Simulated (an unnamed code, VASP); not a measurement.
## One calculation of Sc3H, two programs

INCAR

```
ALGO     = Fast           # electronic algorithm
EDIFF    = 1E-6           # SCF threshold, eV
EDIFFG   = -0.04          # ionic threshold
ENCUT    = 600            # plane-wave cutoff, eV
GGA      = PE             # functional
IBRION   = 2              # ionic algorithm
ISIF     = 3              # what is computed and relaxed
ISMEAR   = 0              # smearing method
LASPH    = T              # aspherical terms in the spheres
LCHARG   = F              # write CHGCAR
LREAL    = F              # projectors in reciprocal space
LWAVE    = F              # write WAVECAR
NELM     = 60             # most SCF steps
NSW      = 90             # ionic steps
PREC     = Accurate       # precision mode
SIGMA    = 0.1            # smearing width, eV
```

The input KPOINTS:

```
k-points
0
Gamma
  4 4 4
```

POSCAR

```
Sc3H
1.0
    3.9694104029      0.0000000000      0.0000000000
    0.0000000000      3.9694104029      0.0000000000
    0.0000000000      0.0000000000      3.9694104029
Sc H
3 1
Direct
    0.0000000000      0.5000000000      0.5000000000
    0.5000000000      0.0000000000      0.5000000000
    0.5000000000      0.5000000000      0.0000000000
    0.0000000000      0.0000000000      0.0000000000
```

Input for the unnamed code:

```yaml
crystal:
  lattice:
    - [3.9694104029, 0.0, 0.0]
    - [0.0, 3.9694104029, 0.0]
    - [0.0, 0.0, 3.9694104029]
  atoms:
    - { symbol: Sc, position: [0.0, 0.5, 0.5] }
    - { symbol: Sc, position: [0.5, 0.0, 0.5] }
    - { symbol: Sc, position: [0.5, 0.5, 0.0] }
    - { symbol: H, position: [0.0, 0.0, 0.0] }
basis:
  ecutwfc: 420
kpoints:
  mp_grid: { grid: [4, 4, 4] }
hamiltonian:
  xc: pbe
scf:
  occupations: { method: gaussian, width: 0.1 }
  lower_state_search: "off"
output:
  forces: true
  stress: true
  eigenvalues: true
relax:
  adjacent_minimum: "off"
  f_tol: 0.04
  max_steps: 70
  cell: { stress_tol: 0.4 }
```

Alike in both runs: task relaxation of cell and atoms; functional PBE; k mesh 4 × 4 × 4; occupations gaussian, width 0.1 eV; no spin polarisation.

|  | VASP | unnamed code |
| --- | --- | --- |
| version | VASP 6.6.1 | unnamed code |
| potentials or method | VASP PAW PBE potentials, release 64 (Sc_sv, H), cutoff 600 eV | scalar-relativistic, plane waves, PAW |
| valence electrons in the cell | 34 | 34 |

|  | VASP | unnamed code | unnamed code less VASP |
| --- | --- | --- | --- |
| gap on the k mesh at the Fermi level, each at its own relaxed structure (eV) | none | none | - |
| relaxed volume (Å³/atom) | 20.48 | 20.31 | -0.170 |
| relaxed length of the cell vector where the two differ most in proportion (Å) | 4.343 | 4.331 | -0.0120 |

A gap of «none» marks a metal or a gap that the smearing closes.

The k mesh is coarse, so the values compare programs but aren't converged. Noted on VASP's run: the volume moved by over 15 %.

Cost of the runs:

- unnamed code: 3.2 s of wall time on 1 thread of an Intel Xeon 6975P-C (Granite Rapids), started by `dft run input.yaml --threads 1 --pin off --max-ram 2560MiB --backend cpu --events-out ev --progress --plain --runs-dir out`.

Each run was timed once on a shared host, so it is rough. The unnamed code's time covers its whole relaxation, of 5 steps. The unnamed code was a development build. These times show the scale of the cost.
